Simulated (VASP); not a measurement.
# SiSeS in VASP: further runs, part 2 of 2

VASP 6.6.1. Earlier steps stand in the parts before.

## (4) Single point, LDA

This run uses another cell than the first one.

File INCAR:

```
PREC     = Accurate       # precision mode
ENCUT    = 520            # plane-wave cutoff, eV
EDIFF    = 1E-6           # SCF threshold, eV
ISMEAR   = -1             # smearing method
SIGMA    = 0.02           # smearing width, eV
LREAL    = F              # projectors in reciprocal space
LASPH    = T              # aspherical terms in the spheres
NELM     = 60             # most SCF steps
ALGO     = Normal         # electronic algorithm
ISIF     = 2              # what is computed and relaxed
LWAVE    = F              # write WAVECAR
LCHARG   = T              # write CHGCAR
LDIPOL   = T            
IDIPOL   = 3            
DIPOL    = 0.5 0.5 0.304
GGA      = CA             # functional
LELF     = T              # ELF
LVHAR    = T            
LVACPOTAV= T            
NBANDS   = 15             # bands
```

File KPOINTS:

```
regular mesh
0
Gamma
  12 12 1
```

File POSCAR:

```
SiSeS
1.0
    3.2458651105      0.0000000000      0.0000000000
   -1.6229325552      2.8110016430      0.0000000000
    0.0000000000      0.0000000000     29.5719780424
Si S Se
1 1 1
Direct
    0.3333333333      0.6666666667      0.3072601757
    0.6666666667      0.3333333333      0.3549130634
    0.6666666667      0.3333333333      0.2508532741
```

Potentials or basis: VASP PAW LDA potentials, release 64 (Si, S, Se).

Run with:

```
cat potpaw_LDA.64/Si/POTCAR potpaw_LDA.64/S/POTCAR potpaw_LDA.64/Se/POTCAR > POTCAR
mpirun -np 1 vasp_std > vasp.out
```

OUTCAR:

```text
PREC = Accurate
   ENCUT = 520
   EDIFF = 1E-6
   ISMEAR = -1
   LREAL = F
   LASPH = T
   NELM = 60
   ISIF = 2
   GGA = CA

 ion  position               nearest neighbor table
   1  0.333  0.667  0.307-   2 2.34   2 2.34   2 2.34   3 2.51   3 2.51   3 2.51
   2  0.667  0.333  0.355-   1 2.34   1 2.34   1 2.34
   3  0.667  0.333  0.251-   1 2.51   1 2.51   1 2.51

  LATTYP: Found a hexagonal cell.
 ALAT       =     3.2458651105
 C/A-ratio  =     9.1106614217

  Lattice vectors:

 A1 = (   3.2458651105,   0.0000000000,   0.0000000000)
 A2 = (  -1.6229325552,   2.8110016430,   0.0000000000)
 A3 = (   0.0000000000,   0.0000000000,  29.5719780424)

Analysis of symmetry for initial positions (statically):
=====================================================================
 Subroutine PRICEL returns:
 Original cell was already a primitive cell.

 Routine SETGRP: Setting up the symmetry group for a
 hexagonal supercell.

 Subroutine GETGRP returns: Found  6 space group operations
 (whereof  6 operations were pure point group operations)
 out of a pool of 24 trial point group operations.

[... 177 lines left out ...]
     10       0.8459      0.00000
     11       0.8459      0.00000
     12       1.1753      0.00000
     13       1.8737      0.00000
     14       2.3177      0.00000
[... 311 lines left out ...]
      2     -15.0015      2.00000
      3     -11.7891      2.00000
      4      -9.6251      2.00000
      5      -8.5002      2.00000
      6      -7.5087      2.00000
      7      -7.1331      2.00000
      8      -3.8150      2.00000
      9      -2.3211      0.00000
     10      -1.3240      0.00000
     11       2.5351      0.00000
     12       3.9289      0.00000
     13       4.6267      0.00000
     14       5.4580      0.00000
     15       5.7287      0.00000

------------------------ aborting loop because EDIFF is reached ----------------------------------------

  FORCE on cell =-STRESS in cart. coord.  units (eV):
  Direction    XX          YY          ZZ          XY          YZ          ZX
  --------------------------------------------------------------------------------------
  -------------------------------------------------------------------------------------
  Total        0.0145891      0.0145891      0.0265297      0.0000000      0.0000000      0.0000000
  in kB        0.0866296      0.0866296      0.1575330      0.0000000      0.0000000      0.0000000
  external PRESSURE =       0.1102640 kB  Pullay stress =       0.0000000 kB

 VOLUME and BASIS-vectors are now :
 -----------------------------------------------------------------------------
  energy-cutoff  :      520.00
  volume of cell :      269.82
      direct lattice vectors                 reciprocal lattice vectors
     3.245865111  0.000000000  0.000000000     0.308084275  0.177872539  0.000000000
    -1.622932555  2.811001643  0.000000000     0.000000000  0.355745078  0.000000000
     0.000000000  0.000000000 29.571978042     0.000000000  0.000000000  0.033815797

 POSITION                                       TOTAL-FORCE (eV/Angst)
 -----------------------------------------------------------------------------------
     -0.00000      1.87400      9.08629         0.000000     -0.000000      0.045820
      1.62293      0.93700     10.49548        -0.000000      0.000000     -0.013195
      1.62293      0.93700      7.41823         0.000000      0.000000     -0.032626
 -----------------------------------------------------------------------------------
    total drift:                               -0.000000     -0.000000      0.000091

  FREE ENERGIE OF THE ION-ELECTRON SYSTEM (eV)
  ---------------------------------------------------
  free  energy   TOTEN  =       -14.8451654233 eV

  energy  without entropy=      -14.8440059749  energy(sigma->0) =      -14.84458570

 vacuum level on the upper side and lower side of the slab         2.529         2.321
```

stdout:

```text
POSCAR found type information on POSCAR SiS Se
 POSCAR found :  3 types and       3 ions
 scaLAPACK will be used
 LDA part: xc-table for (Slater(with rela. corr.)+CA(PZ))
 , standard interpolation
 POSCAR, INCAR and KPOINTS ok, starting setup
 FFT: planning ... GRIDC
 FFT: planning ... GRID_SOFT
 FFT: planning ... GRID
 WAVECAR not read
 entering main loop
 -----------------------------------------------------------------------------
|                                                                             |
|           W    W    AA    RRRRR   N    N  II  N    N   GGGG   !!!           |
|           W    W   A  A   R    R  NN   N  II  NN   N  G    G  !!!           |
|           W    W  A    A  R    R  N N  N  II  N N  N  G       !!!           |
|           W WW W  AAAAAA  RRRRR   N  N N  II  N  N N  G  GGG   !            |
|           WW  WW  A    A  R   R   N   NN  II  N   NN  G    G                |
|           W    W  A    A  R    R  N    N  II  N    N   GGGG   !!!           |
|                                                                             |
|     Did not find any points to average over, which means that no vacuum     |
|     field-free region was found. Please increase the size of  your cell     |
|     in the dimension of the dipole correction to obtain accurate            |
|     workfunction values.                                                    |
|                                                                             |
 -----------------------------------------------------------------------------
```

It took 49 s on 1 thread of Intel Xeon 6975P-C (Granite Rapids), shared host; peak memory 0.31 GiB.

Results:

| Item | Value |
| --- | --- |
| Free energy | -14.8452 eV |
| Largest force | 0.046 eV/Å |
| Band gap on the k mesh | zero (bands 8 and 9 overlap by 1.08 eV) |

Forces in eV/Å, atoms in the order of the input:
```
Si   0.000  0.000  0.046
S    0.000  0.000 -0.013
Se   0.000  0.000 -0.033
```

## (5) Summary

```csv
task,level,potentials or basis,cell,k mesh,cutoff (eV),grid for exact exchange (PRECFOCK),share of exact exchange,screening parameter,gap on the mesh (eV),relaxed volume (Å³/atom)
relaxation of cell and atoms,HSE06,"VASP PAW PBE potentials, release 64 (Si, S, Se)","relaxed from a = 3.335, b = 3.335, c = 29.572 Å, angles 90.0, 90.0, 120.0°, 3 atoms, atomic positions A",6 × 6 × 1,600,Normal,0.25,0.2079 1/Å,none,92.99
relaxation of cell and atoms,r2SCAN,"VASP PAW PBE potentials, release 64 (Si, S, Se)","relaxed from a = 3.342, b = 3.342, c = 29.572 Å, angles 90.0, 90.0, 120.0°, 3 atoms, atomic positions B",12 × 12 × 1,600,-,-,-,none,94.09
single point,LDA,"VASP PAW LDA potentials, release 64 (Si, S, Se)","a = 3.246, b = 3.246, c = 29.572 Å, angles 90.0, 90.0, 120.0°, 3 atoms, atomic positions C",12 × 12 × 1,520,-,-,-,none,-
```

Alike in all rows: no spin polarisation; smearing fermi-dirac 0.02 eV.

Caveats: some runs use coarse meshes; the relaxation moved the vacuum too, so the length across it says nothing of the material (at least some runs); the PAW data sets were made with another functional, which shifts forces and pressure a little (at least some runs).

Absolute energies hang on the potentials; compare differences alone.
